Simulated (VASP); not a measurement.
# Al (Fm-3m) in VASP: relaxation of cell and atoms with PBE

Aim: the relaxation of cell and atoms of Al with PBE.

All numbers are computed with VASP 6.6.1; they aren't measurements. Logs are shortened: lines on timing, memory, paths and dates and some standing lists are left out, and cuts for length are marked.

### Step 1. The cell of the first run

It takes space group Fm-3m (No. 225, cubic). Conventional cell: a = 4.058 Å, b = 4.058 Å, c = 4.058 Å, α = 90.00°, β = 90.00°, γ = 90.00°. Al (site symmetry m-3m) has 12 Al at 2.87 Å within 3.8 Å.

### Step 2. Relaxation of cell and atoms, PBE

Input file INCAR:

```
PREC = Accurate
ENCUT = 500
EDIFF = 1E-7
ISMEAR = 0
SIGMA = 0.1
LREAL = False
LASPH = True
NELM = 120
ALGO = Normal
ISIF = 3
LWAVE = False
LCHARG = False
GGA = PE
IBRION = 2
NSW = 50
EDIFFG = -0.003
GGA_COMPAT = False
NELMIN = 4
```

Input file KPOINTS:

```
Automatic mesh
0
Gamma
  18 18 18
```

Input file POSCAR:

```
Al
1.0
    0.0000000000      2.0288113321      2.0288113321
    2.0288113321      0.0000000000      2.0288113321
    2.0288113321      2.0288113321      0.0000000000
Al
1
Direct
    0.0000000000      0.0000000000      0.0000000000
```

Potentials or basis: VASP PAW PBE potentials, release 64 (Al).

Launch:

```bash
> cat potpaw_PBE.64/Al/POTCAR > POTCAR
> mpirun -np 1 vasp_std > vasp.out
```

OUTCAR:

```text
PREC = Accurate
   ENCUT = 500
   EDIFF = 1E-7
   ISMEAR = 0
   LREAL = False
   LASPH = True
   NELM = 120
   ISIF = 3
   GGA = PE
   IBRION = 2
   NSW = 50
   EDIFFG = -0.003
   NELMIN = 4

 ion  position               nearest neighbor table
   1  0.000  0.000  0.000-

  LATTYP: Found a face centered cubic cell.
 ALAT       =     4.0576226642

  Lattice vectors:

 A1 = (   0.0000000000,   2.0288113321,   2.0288113321)
 A2 = (   2.0288113321,   0.0000000000,   2.0288113321)
 A3 = (   2.0288113321,   2.0288113321,   0.0000000000)

Analysis of symmetry for initial positions (statically):
=====================================================================
 Subroutine PRICEL returns:
 Original cell was already a primitive cell.

 Routine SETGRP: Setting up the symmetry group for a
 face centered cubic supercell.

 Subroutine GETGRP returns: Found 48 space group operations
 (whereof 48 operations were pure point group operations)
 out of a pool of 48 trial point group operations.

The static configuration has the point symmetry O_h .

Analysis of symmetry for dynamics (positions and initial velocities):
=====================================================================
 Subroutine PRICEL returns:
 Original cell was already a primitive cell.

 Routine SETGRP: Setting up the symmetry group for a
 face centered cubic supercell.

 Subroutine GETGRP returns: Found 48 space group operations
 (whereof 48 operations were pure point group operations)
 out of a pool of 48 trial point group operations.

The dynamic configuration has the point symmetry O_h .

 Subroutine INISYM returns: Found 48 space group operations
 (whereof 48 operations are pure point group operations),
 and found     1 'primitive' translations

----------------------------------------------------------------------------------------

                                     Primitive cell

  volume of cell :      16.7015

  direct lattice vectors                    reciprocal lattice vectors
     0.000000000  2.028811332  2.028811332    -0.246449728  0.246449728  0.246449728
     2.028811332  0.000000000  2.028811332     0.246449728 -0.246449728  0.246449728
[... 84 lines left out ...]
   LREAL  =      F    real-space projection
   EDIFFG = -.3E-02   stopping-criterion for IOM
   NSW    =     50    number of steps for IOM
   IBRION =      2    ionic relax: 0-MD 1-quasi-New 2-CG
   NFREE  =      1    steps in history (QN), initial steepest desc. (CG)
   ISIF   =      3    stress and relaxation
   ISYM   =      2    0-nonsym 1-usesym 2-fastsym
   POTIM  = 0.5000    time-step for ionic-motion
   TEBEG  =    0.0;   TEEND  =   0.0 temperature during run
   PSTRESS=    0.0 pullay stress
   NELECT =       3.0000    total number of electrons
   NUPDOWN=      -1.0000    fix difference up-down
   EMIN   =  10.00;   EMAX   =-10.00  energy-range for DOS
   EFERMI =   0.00;   METHOD = LEGACY
   ISMEAR =     0;   SIGMA  =   0.10  broadening in eV -4-tet -1-fermi 0-gaus
   EFERMI_NEDOS =   21; number of points for ismear=-14 and -15
   IALGO  =     38    algorithm
   IMIX   =      4    mixing-type and parameters
     AMIX     =   0.40;   BMIX     =  1.00
     AMIX_MAG =   1.60;   BMIX_MAG =  1.00
  volume/ion in A,a.u.               =      16.70       112.71
  Fermi-wavevector in a.u.,A,eV,Ry     =   0.923699  1.745537 11.608749  0.853219
  Thomas-Fermi vector in A             =   2.049364
   LORBIT       =      0    0 simple, 1 ext, 2 COOP (PROOUT), +10 PAW based schemes
   GGA     = PE    functional components
   LHFCALC =     F    Hartree Fock is set to
   AEXX    =    0.0000 exact exchange contribution
   IVDW    =     0    specifies the selected vdW correction
   LEPSILON=     F    determine dielectric tensor
   LRPA    =     F    only Hartree local field effects (RPA)
 conjugate gradient relaxation of ions
 non-spin polarized calculation
 Gauss-broadening in eV      SIGMA  =   0.10
  energy-cutoff  :      500.00
  volume of cell :       16.70
 maximum number of plane-waves:       444
 NGX is ok and might be reduce to    24

--------------------------------------- Ionic step        1  -------------------------------------------

 number of electron       3.0000000 magnetization

 Free energy of the ion-electron system (eV)
  ---------------------------------------------------
  ext. energy  EPLUGINS =         0.00000000
  ---------------------------------------------------
  free energy    TOTEN  =        -3.74391722 eV

  energy without entropy =       -3.74109067  energy(sigma->0) =       -3.74250394

------------------------ aborting loop because EDIFF is reached ----------------------------------------

  FORCE on cell =-STRESS in cart. coord.  units (eV):
  Direction    XX          YY          ZZ          XY          YZ          ZX
  --------------------------------------------------------------------------------------
  -------------------------------------------------------------------------------------
  Total       -0.0976323     -0.0976323     -0.0976323     -0.0000000     -0.0000000     -0.0000000
  in kB       -9.3658910     -9.3658910     -9.3658910     -0.0000000     -0.0000000     -0.0000000
  external PRESSURE =      -9.3658910 kB  Pullay stress =       0.0000000 kB
[... 57 lines left out ...]
--------------------------------------- Ionic step        3  -------------------------------------------

 number of electron       3.0000000 magnetization

 Free energy of the ion-electron system (eV)
  ---------------------------------------------------
  ext. energy  EPLUGINS =         0.00000000
  ---------------------------------------------------
  free energy    TOTEN  =        -3.74453639 eV

  energy without entropy =       -3.74160899  energy(sigma->0) =       -3.74307269

 E-fermi :   7.9961     XC(G=0): -10.1981

 val. band max:        7.9895554767   @ k =  -0.2778   0.2778   0.0556
 cond. band min:       7.9966133313   @ k =  -0.2778   0.5000   0.2222
 fundamental gap:      0.0070578546
 Fermi energy:         7.9961498522

 k-point     1 :       0.0000    0.0000    0.0000
  band No.  band energies     occupation
      1      -3.1326      2.00000
      2      20.6268      0.00000
      3      20.6268      0.00000
      4      20.6268      0.00000
      5      22.1220      0.00000
[... 177 lines left out ...]
 k-point    24 :      -0.2222    0.0556    0.0000
  band No.  band energies     occupation
      1      -1.4909      2.00000
      2      11.8468      0.00000
      3      17.2925      0.00000
      4      20.1449      0.00000
      5      21.8908      0.00000

 [... further k-points ...]
[... 5 lines left out ...]
  --------------------------------------------------------------------------------------
  -------------------------------------------------------------------------------------
  Total        0.0001828      0.0001828      0.0001828      0.0000000      0.0000000     -0.0000000
  in kB        0.0177608      0.0177608      0.0177608      0.0000000      0.0000000     -0.0000000
  external PRESSURE =       0.0177608 kB  Pullay stress =       0.0000000 kB
[... 16 lines left out ...]
  FREE ENERGIE OF THE ION-ELECTRON SYSTEM (eV)
  ---------------------------------------------------
  free  energy   TOTEN  =        -3.7445363947 eV

  energy  without entropy=       -3.7416089945  energy(sigma->0) =       -3.74307269

 reached required accuracy - stopping structural energy minimisation
```

Run time: 21 s. Hardware: 1 thread of Intel Xeon 8481C, shared host; peak memory 0.14 GiB.

Results:

| Property | Result |
| --- | --- |
| Free energy | -3.7445 eV |
| Relaxed volume | 16.49 Å³/atom |
| Relaxed cell | a = 2.857 Å, b = 2.857 Å, c = 2.857 Å, α = 60.00°, β = 60.00°, γ = 60.00° |
| Space group after relaxing (to 0.1 Å) | Fm-3m (No. 225) |
| Energy gained by relaxing | 0.6 meV/atom |
| Ionic steps | 3 |
| Pressure after relaxing | 0.0 GPa |
| Band gap on the k mesh | zero (an odd number of electrons rules out a gap without spin polarisation) |

Step by step:
```csv
step,energy change (eV),largest force (eV/Å),pressure (GPa),volume (Å³)
1,0.0000,0.0000,-0.94,16.70
2,-0.0006,0.0000,0.12,16.47
3,-0.0006,0.0000,0.00,16.49
```

Final structure:
```yaml
crystal:
  lattice:
    - [0.00000, 2.02032, 2.02032]
    - [2.02032, 0.00000, 2.02032]
    - [2.02032, 2.02032, 0.00000]
  atoms:
    - { symbol: Al, position: [0.00000, 0.00000, 0.00000] }
```
